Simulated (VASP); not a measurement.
# Ge (Pm-3m) in VASP: a series of runs

Runs on Ge. Level: PBE. Tasks: single point.

Everything below comes from runs of VASP 6.6.1. Logs are shortened: lines on timing, memory, paths and dates and some standing lists are left out, and cuts for length are marked.

## (1) The cell of the first run

The structure is cubic, space group Pm-3m (No. 221). Conventional cell: a = 2.675 Å, b = 2.675 Å, c = 2.675 Å, α = 90.00°, β = 90.00°, γ = 90.00°. Ge (site symmetry m-3m) has 6 Ge at 2.68 Å within 3.5 Å.

## (2) Single point, PBE (volume scaled by 0.96)

File INCAR:

```
PREC = Accurate
ENCUT = 520
EDIFF = 1E-7
ISMEAR = -1
SIGMA = 0.05
LREAL = False
LASPH = True
NELM = 60
ALGO = Normal
ISIF = 2
LWAVE = False
LCHARG = True
GGA = PE
LELF = True
LVHAR = True
NBANDS = 13
```

File KPOINTS:

```
regular mesh
0
Gamma
  13 13 13
```

File POSCAR:

```
Ge
1.0
    2.6754197905      0.0000000000      0.0000000000
    0.0000000000      2.6754197905      0.0000000000
    0.0000000000      0.0000000000      2.6754197905
Ge
1
Direct
    0.0000000000      0.0000000000      0.0000000000
```

Potentials or basis: VASP PAW PBE potentials, release 64 (Ge_d).

Started as:

```console
cat potpaw_PBE.64/Ge_d/POTCAR > POTCAR
mpirun -np 1 vasp_std > vasp.out
```

OUTCAR:

```text
PREC = Accurate
   ENCUT = 520
   EDIFF = 1E-7
   ISMEAR = -1
   LREAL = False
   LASPH = True
   NELM = 60
   ISIF = 2
   GGA = PE

 ion  position               nearest neighbor table
   1  0.000  0.000  0.000-

  LATTYP: Found a simple cubic cell.
 ALAT       =     2.6754197905

  Lattice vectors:

 A1 = (   2.6754197905,   0.0000000000,   0.0000000000)
 A2 = (   0.0000000000,   2.6754197905,   0.0000000000)
 A3 = (   0.0000000000,   0.0000000000,   2.6754197905)

Analysis of symmetry for initial positions (statically):
=====================================================================
 Subroutine PRICEL returns:
 Original cell was already a primitive cell.

 Routine SETGRP: Setting up the symmetry group for a
 simple cubic supercell.

 Subroutine GETGRP returns: Found 48 space group operations
 (whereof 48 operations were pure point group operations)
 out of a pool of 48 trial point group operations.

The static configuration has the point symmetry O_h .

Analysis of symmetry for dynamics (positions and initial velocities):
=====================================================================
 Subroutine PRICEL returns:
 Original cell was already a primitive cell.

 Routine SETGRP: Setting up the symmetry group for a
 simple cubic supercell.

 Subroutine GETGRP returns: Found 48 space group operations
 (whereof 48 operations were pure point group operations)
 out of a pool of 48 trial point group operations.

The dynamic configuration has the point symmetry O_h .

 Subroutine INISYM returns: Found 48 space group operations
 (whereof 48 operations are pure point group operations),
 and found     1 'primitive' translations

----------------------------------------------------------------------------------------

                                     Primitive cell

  volume of cell :      19.1503

  direct lattice vectors                    reciprocal lattice vectors
     2.675419790  0.000000000  0.000000000     0.373773119  0.000000000  0.000000000
     0.000000000  2.675419790  0.000000000     0.000000000  0.373773119  0.000000000
     0.000000000  0.000000000  2.675419790     0.000000000  0.000000000  0.373773119

  length of vectors
     2.675419790  2.675419790  2.675419790     0.373773119  0.373773119  0.373773119

  position of ions in fractional coordinates (direct lattice)
     0.000000000  0.000000000  0.000000000

  ion indices of the primitive-cell ions
   primitive index   ion index
                 1           1

----------------------------------------------------------------------------------------

 KPOINTS: regular mesh

Automatic generation of k-mesh.
 Grid dimensions read from file:
 generate k-points for:   13   13   13

 Generating k-lattice:

  Cartesian coordinates                     Fractional coordinates (reciprocal lattice)
     0.028751778  0.000000000  0.000000000     0.076923077  0.000000000  0.000000000
     0.000000000  0.028751778  0.000000000     0.000000000  0.076923077  0.000000000
     0.000000000  0.000000000  0.028751778     0.000000000  0.000000000  0.076923077

  Length of vectors
     0.028751778  0.028751778  0.028751778

  Shift w.r.t. Gamma in fractional coordinates (k-lattice)
     0.000000000  0.000000000  0.000000000

 Subroutine IBZKPT returns following result:
 ===========================================

 Found     84 irreducible k-points:

 Following reciprocal coordinates:
            Coordinates               Weight
  0.000000  0.000000  0.000000      1.000000
  0.076923  0.000000  0.000000      6.000000
  0.153846  0.000000  0.000000      6.000000
  0.230769  0.000000  0.000000      6.000000
  0.307692  0.000000  0.000000      6.000000
  0.384615  0.000000  0.000000      6.000000
[... 16 lines left out ...]
  0.307692  0.307692  0.000000     12.000000
  0.384615  0.307692  0.000000     24.000000
 [... further k-points ...]
   k-points           NKPTS =     84   k-points in BZ     NKDIM =     84   number of bands    NBANDS=     13
   number of dos      NEDOS =    301   number of ions     NIONS =      1
   total plane-waves  NPLWV =   8000
   dimension x,y,z NGX =    20 NGY =   20 NGZ =   20
   dimension x,y,z NGXF=    40 NGYF=   40 NGZF=   40
   ions per type =               1
   NGX,Y,Z   is equivalent  to a cutoff of  12.43, 12.43, 12.43 a.u.
   NGXF,Y,Z  is equivalent  to a cutoff of  24.86, 24.86, 24.86 a.u.
 SYSTEM =  unknown system
   PREC   = accura    normal or accurate (medium, high low for compatibility)
   ISTART =      0    job   : 0-new  1-cont  2-samecut
   ICHARG =      2    charge: 1-file 2-atom 10-const
   ISPIN  =      1    spin polarized calculation?
   LNONCOLLINEAR =      F non collinear calculations
   LSORBIT =      F    spin-orbit coupling
   LASPH  =      T    aspherical Exc in radial PAW
   ENCUT  =  520.0 eV  38.22 Ry    6.18 a.u.   4.97  4.97  4.97*2*pi/ulx,y,z
   NELM   =     60;   NELMIN=  2; NELMDL= -5     # of ELM steps
   EDIFF  = 0.1E-06   stopping-criterion for ELM
   LREAL  =      F    real-space projection
   EDIFFG = 0.1E-05   stopping-criterion for IOM
   NSW    =      0    number of steps for IOM
   IBRION =     -1    ionic relax: 0-MD 1-quasi-New 2-CG
   NFREE  =      0    steps in history (QN), initial steepest desc. (CG)
   ISIF   =      2    stress and relaxation
   ISYM   =      2    0-nonsym 1-usesym 2-fastsym
   POTIM  = 0.5000    time-step for ionic-motion
   TEBEG  =    0.0;   TEEND  =   0.0 temperature during run
   PSTRESS=    0.0 pullay stress
   NELECT =      14.0000    total number of electrons
   NUPDOWN=      -1.0000    fix difference up-down
   EMIN   =  10.00;   EMAX   =-10.00  energy-range for DOS
   EFERMI =   0.00;   METHOD = LEGACY
   ISMEAR =    -1;   SIGMA  =   0.05  broadening in eV -4-tet -1-fermi 0-gaus
   EFERMI_NEDOS =   21; number of points for ismear=-14 and -15
   IALGO  =     38    algorithm
   IMIX   =      4    mixing-type and parameters
     AMIX     =   0.40;   BMIX     =  1.00
     AMIX_MAG =   1.60;   BMIX_MAG =  1.00
  volume/ion in A,a.u.               =      19.15       129.23
  Fermi-wavevector in a.u.,A,eV,Ry     =   1.474774  2.786919 29.592119  2.174959
  Thomas-Fermi vector in A             =   2.589505
   LORBIT       =      0    0 simple, 1 ext, 2 COOP (PROOUT), +10 PAW based schemes
   GGA     = PE    functional components
   LHFCALC =     F    Hartree Fock is set to
   AEXX    =    0.0000 exact exchange contribution
   IVDW    =     0    specifies the selected vdW correction
   LEPSILON=     F    determine dielectric tensor
   LRPA    =     F    only Hartree local field effects (RPA)
 non-spin polarized calculation
  energy-cutoff  :      520.00
  volume of cell :       19.15
 maximum number of plane-waves:       526
 NGX is ok and might be reduce to    20
   NGX =  9   NGY =  9   NGZ =  9

 number of electron      13.9999972 magnetization

 Free energy of the ion-electron system (eV)
  ---------------------------------------------------
  ext. energy  EPLUGINS =         0.00000000
  ---------------------------------------------------
  free energy    TOTEN  =        -4.27248855 eV

  energy without entropy =       -4.26800840  energy(sigma->0) =       -4.27024847

 E-fermi :   6.4038     XC(G=0): -11.1004

 val. band max:        6.3981097170   @ k =   0.3077   0.3077   0.0000
 cond. band min:       6.4905280398   @ k =   0.2308   0.0769   0.0000
 fundamental gap:      0.0924183228
 Fermi energy:         6.4037510245

 k-point     1 :       0.0000    0.0000    0.0000
  band No.  band energies     occupation
      1     -18.3688      2.00000
      2     -18.3688      2.00000
      3     -18.0967      2.00000
      4     -18.0967      2.00000
      5     -18.0967      2.00000
      6      -6.7157      2.00000
      7      13.1326      0.00000
      8      13.1326      0.00000
      9      13.1326      0.00000
     10      16.5007      0.00000
     11      16.5007      0.00000
     12      19.1822      0.00000
     13      35.4393      0.00000

 k-point     2 :       0.0769    0.0000    0.0000
  band No.  band energies     occupation
      1     -18.3680      2.00000
      2     -18.3567      2.00000
      3     -18.1008      2.00000
      4     -18.1008      2.00000
      5     -18.0963      2.00000
      6      -6.5963      2.00000
      7      11.4610      0.00000
      8      13.2486      0.00000
      9      13.2486      0.00000
     10      16.6064      0.00000
     11      17.7013      0.00000
     12      19.9591      0.00000
     13      32.9504      0.00000

 k-point     3 :       0.1538    0.0000    0.0000
  band No.  band energies     occupation
      1     -18.3655      2.00000
      2     -18.3230      2.00000
      3     -18.1121      2.00000
      4     -18.1121      2.00000
      5     -18.0954      2.00000
      6      -6.2387      2.00000
      7       8.8839      0.00000
      8      13.5895      0.00000
      9      13.5895      0.00000
     10      16.9220      0.00000
     11      18.5566      0.00000
     12      22.5713      0.00000
     13      30.2526      0.00000
[... 305 lines left out ...]
 k-point    23 :       0.3077    0.3077    0.0000
  band No.  band energies     occupation
      1     -18.2880      2.00000
      2     -18.2087      2.00000
      3     -18.1404      2.00000
      4     -18.1389      2.00000
      5     -18.1354      2.00000
      6      -2.9704      2.00000
      7       5.3795      2.00000
      8       6.3981      1.05635
      9      15.3673      0.00000
     10      16.5165      0.00000
     11      21.0787      0.00000
     12      27.0764      0.00000
     13      27.6201      0.00000

 k-point    24 :       0.3846    0.3077    0.0000
  band No.  band energies     occupation
      1     -18.2786      2.00000
      2     -18.2271      2.00000
      3     -18.1533      2.00000
      4     -18.1381      2.00000
      5     -18.0981      2.00000
      6      -2.0010      2.00000
      7       3.8331      2.00000
      8       6.8045      0.00066
      9      13.6276      0.00000
     10      17.2405      0.00000
     11      22.0335      0.00000
     12      25.7265      0.00000
     13      26.2639      0.00000

 [... further k-points ...]
[... 5 lines left out ...]
  --------------------------------------------------------------------------------------
  -------------------------------------------------------------------------------------
  Total        0.3653834      0.3653834      0.3653834      0.0000000      0.0000000     -0.0000000
  in kB       30.5691695     30.5691695     30.5691695      0.0000000      0.0000000     -0.0000000
  external PRESSURE =      30.5691695 kB  Pullay stress =       0.0000000 kB

 VOLUME and BASIS-vectors are now :
 -----------------------------------------------------------------------------
  energy-cutoff  :      520.00
  volume of cell :       19.15
      direct lattice vectors                 reciprocal lattice vectors
     2.675419790  0.000000000  0.000000000     0.373773119  0.000000000  0.000000000
     0.000000000  2.675419790  0.000000000     0.000000000  0.373773119  0.000000000
     0.000000000  0.000000000  2.675419790     0.000000000  0.000000000  0.373773119

 POSITION                                       TOTAL-FORCE (eV/Angst)
 -----------------------------------------------------------------------------------
      0.00000      0.00000      0.00000         0.000000      0.000000      0.000000
 -----------------------------------------------------------------------------------
    total drift:                               -0.000000      0.000000      0.000000

  FREE ENERGIE OF THE ION-ELECTRON SYSTEM (eV)
  ---------------------------------------------------
  free  energy   TOTEN  =        -4.2724885482 eV

  energy  without entropy=       -4.2680084003  energy(sigma->0) =       -4.27024847
```

Run time: 29 s. Hardware: 1 thread of Intel Xeon 6975P-C, shared host; peak memory 0.13 GiB.

Results:

| Property | Result |
| --- | --- |
| Free energy | -4.2725 eV |
| Pressure | 3.1 GPa |
| Band gap on the k mesh | zero (band 7 reaches 13.13 eV, above the bottom of band 8 at 4.00 eV) |

Levels at points of the mesh, in eV from the Fermi level:
| k point | band 4 | band 5 | band 6 | band 7 | band 8 | band 9 | band 10 | band 11 |
| --- | --- | --- | --- | --- | --- | --- | --- | --- |
| (0.00, 0.00, 0.00) | -24.50 | -24.50 | -13.12 | 6.73 | 6.73 | 6.73 | 10.10 | 10.10 |

(Continued in part 2 of 2.)
